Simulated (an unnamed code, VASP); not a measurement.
# One calculation of Si, two programs

The input POSCAR:

```
Si
1.0
    3.8321295590      0.0000000000      0.0000000000
   -1.9160647795      3.3187215487      0.0000000000
    0.0000000000      0.0000000000      6.5948655349
Si
4
Direct
    0.3333333333      0.6666666667      0.0023436717
    0.6666666667      0.3333333333      0.5023436717
    0.3333333333      0.6666666667      0.3726563283
    0.6666666667      0.3333333333      0.8726563283
```

File INCAR.step1:

```
PREC     = Accurate       # precision mode
ENCUT    = 520            # plane-wave cutoff, eV
ISMEAR   = 0              # smearing method
SIGMA    = 0.01           # smearing width, eV
LREAL    = False          # projectors in reciprocal space
LASPH    = True           # aspherical terms in the spheres
NELM     = 100            # most SCF steps
NBANDS   = 16             # bands
GGA      = PE             # functional
ALGO     = Normal         # electronic algorithm
EDIFF    = 1E-4           # SCF threshold, eV
LWAVE    = True           # write WAVECAR
LCHARG   = False          # write CHGCAR
```

Contents of INCAR.step2:

```
PREC     = Accurate       # precision mode
ENCUT    = 520            # plane-wave cutoff, eV
EDIFF    = 1E-7           # SCF threshold, eV
ISMEAR   = 0              # smearing method
SIGMA    = 0.01           # smearing width, eV
LREAL    = False          # projectors in reciprocal space
LASPH    = True           # aspherical terms in the spheres
NELM     = 100            # most SCF steps
ALGO     = Normal         # electronic algorithm
ISIF     = 2              # what is computed and relaxed
LWAVE    = False          # write WAVECAR
LCHARG   = False          # write CHGCAR
METAGGA  = R2SCAN         # meta-GGA
LMIXTAU  = True         
NBANDS   = 16             # bands
ISTART   = 1
```

The input KPOINTS:

```
regular mesh
0
Gamma
  12 12 4
```

Input for the unnamed code:

```yaml
crystal:
  lattice:
    - [3.832129559, 0.0, 0.0]
    - [-1.9160647795, 3.3187215487, 0.0]
    - [0.0, 0.0, 6.5948655349]
  atoms:
    - { symbol: Si, position: [0.3333333333, 0.6666666667, 0.0023436717] }
    - { symbol: Si, position: [0.6666666667, 0.3333333333, 0.5023436717] }
    - { symbol: Si, position: [0.3333333333, 0.6666666667, 0.3726563283] }
    - { symbol: Si, position: [0.6666666667, 0.3333333333, 0.8726563283] }
kpoints:
  mp_grid: { grid: [12, 12, 4] }
  band_path:
    path:
      - [0.0, 0.0, 0.0]
      - [0.5, 0.0, 0.0]
      - [0.3333333333, 0.3333333333, 0.0]
      - [0.0, 0.0, 0.5]
      - [0.5, 0.0, 0.5]
      - [0.3333333333, 0.3333333333, 0.5]
      - [0.0, 0.445312, 0.369792]
    npoints: 1
hamiltonian:
  xc: r2scan
scf:
  occupations: { method: fixed }
  n_extra_bands: 5
output:
  forces: true
  stress: true
  eigenvalues: true
  write_density: true
  write_potential: true
  elf: true
  volumetric_format: npy
```

Change from the starting cell: uniaxial_z strain +4.0%.

Alike in both runs: task single point; functional r2SCAN; k mesh 12 × 12 × 4; no spin polarisation.

|  | VASP | unnamed code |
| --- | --- | --- |
| version | VASP 6.6.1 | unnamed code |
| potentials or method | VASP PAW PBE potentials, release 64 (Si) | plane waves, PAW |
| plane-wave cutoff (eV) | 520 | 500 |
| occupations | gaussian, width 0.01 eV | fixed |
| valence electrons in the cell | 16 | 16 |

The unnamed code gave:

| Quantity | Value |
| --- | --- |
| gap on the k mesh at the Fermi level (eV) | 0.81 |
| pressure (GPa) | -3.5 |
| traceless stress, the component that is largest in VASP (GPa) | -4.66 |
| rms of the force components (eV/Å) | 0.000 |

Estimate VASP's values.

gap on the k mesh at the Fermi level (eV): 0.82; pressure (GPa): -3.7; traceless stress, the component that is largest in VASP (GPa): -4.71; rms of the force components (eV/Å): 0.003.

VASP's potentials were made for PBE, not for r2SCAN. Atom by atom the forces differ by 0.003 eV/Å (rms over components).

Time and hardware:

|  | unnamed code | VASP |
| --- | --- | --- |
| wall time | 4 s | not given |
| run on | 2 threads | 1 core |
| processor | AMD EPYC 7R13 (Zen 3) | AMD EPYC 9R45 (Zen 5) |
| launch command | `dft run input.yaml --threads 2 --pin off --max-ram 29491MiB --backend cpu --events-out ev --progress --plain --runs-dir out` | `mpirun -np 1 vasp_std > vasp.out` |

Each time is that of a single run on a shared host, so it is rough. A time includes anything else that the run computed. The unnamed code was a development build.
